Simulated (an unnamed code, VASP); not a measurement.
## Two plane-wave programs on SiNi

The input INCAR:

```
ALGO = Normal ; EDIFF = 1E-6
ENCUT = 690 ; GGA = PE
GGA_COMPAT = False ; ISIF = 2
ISMEAR = -1 ; ISPIN = 2
LASPH = True ; LCHARG = False
LMAXMIX = 4 ; LORBIT = 11
LREAL = False ; LWAVE = False
MAGMOM = 0.25 0.25 0 0 ; NBANDS = 34
NELM = 200 ; NUPDOWN = 0.5
PREC = Accurate ; SIGMA = 0.05
```

File KPOINTS:

```
k-points
0
Gamma
  8 7 5
```

POSCAR

```
SiNi
1.0
    2.9427706600      0.0000000000      0.0000000000
    0.0000000000      3.2803255400      0.0000000000
    0.0000000000      0.0000000000      4.6774467600
Ni Si
2 2
Direct
    0.5000000000      0.5000000000      0.3424955900
    0.0000000000      0.0000000000      0.6575044100
    0.5000000000      0.5000000000      0.8431431600
    0.0000000000      0.0000000000      0.1568568400
```

File input.yaml:

```yaml
crystal:
  lattice:
    - [2.94277066, 0.0, 0.0]
    - [0.0, 3.28032554, 0.0]
    - [0.0, 0.0, 4.67744676]
  atoms:
    - { symbol: Ni, position: [0.5, 0.5, 0.34249559], spin: 0.25 }
    - { symbol: Ni, position: [0.0, 0.0, 0.65750441], spin: 0.25 }
    - { symbol: Si, position: [0.5, 0.5, 0.84314316] }
    - { symbol: Si, position: [0.0, 0.0, 0.15685684] }
hamiltonian:
  xc: pbe
  pseudopotentials: { kind: paw }
magnetization:
  spin_polarized: true
  initial_magnetization: 0.5
  spin_locking: { lock_magnetization: hard }
kpoints:
  mp_grid: { grid: [8, 7, 5] }
scf:
  occupations: { method: fermi_dirac, width: 0.05 }
  lower_state_search: "off"
output:
  forces: true
  stress: true
  eigenvalues: true
```

Alike in both runs: task single point; functional PBE; k mesh 8 × 7 × 5; occupations fermi-dirac, width 0.05 eV; collinear spin; fixed moment 0.5 μB.

|  | VASP | unnamed code |
| --- | --- | --- |
| version | VASP 6.6.1 | unnamed code |
| potentials or method | VASP PAW PBE potentials, release 64 (Ni_sv_GW, Si) | unnamed-code PAW |
| plane-wave cutoff (eV) | 690 | 420 |
| valence electrons in the cell | 44 | 44 |

VASP gave:

| Property | Result |
| --- | --- |
| pressure (GPa) | 6.5 |
| traceless stress, the component that is largest in VASP (GPa) | -1.06 |
| rms of the force components (eV/Å) | 0.053 |
| net moment per atom (μB) | 0.12 |
| size of the moment on the site where the two differ most (μB) | 0.17 |

Question: What did the unnamed code give for the same quantities?

Answer: Pressure (GPa): 7.4; traceless stress, the component that is largest in VASP (GPa): -1.05; rms of the force components (eV/Å): 0.048; net moment per atom (μB): 0.13; size of the moment on the site where the two differ most (μB): 0.17.

Site moments also hang on the region over which each program counts them. Atom by atom the forces differ by 0.006 eV/Å (rms over components).

Run times:

- unnamed code: 5.6 s of wall time on 2 threads of an Arm Neoverse V1, started by `dft run input.yaml --threads 2 --pin off --max-ram 5632MiB --backend cpu --events-out ev --progress --plain --runs-dir out`.

Each run was timed once on a shared host, so it is rough. A time includes anything else that the run computed. The unnamed code was a development build.
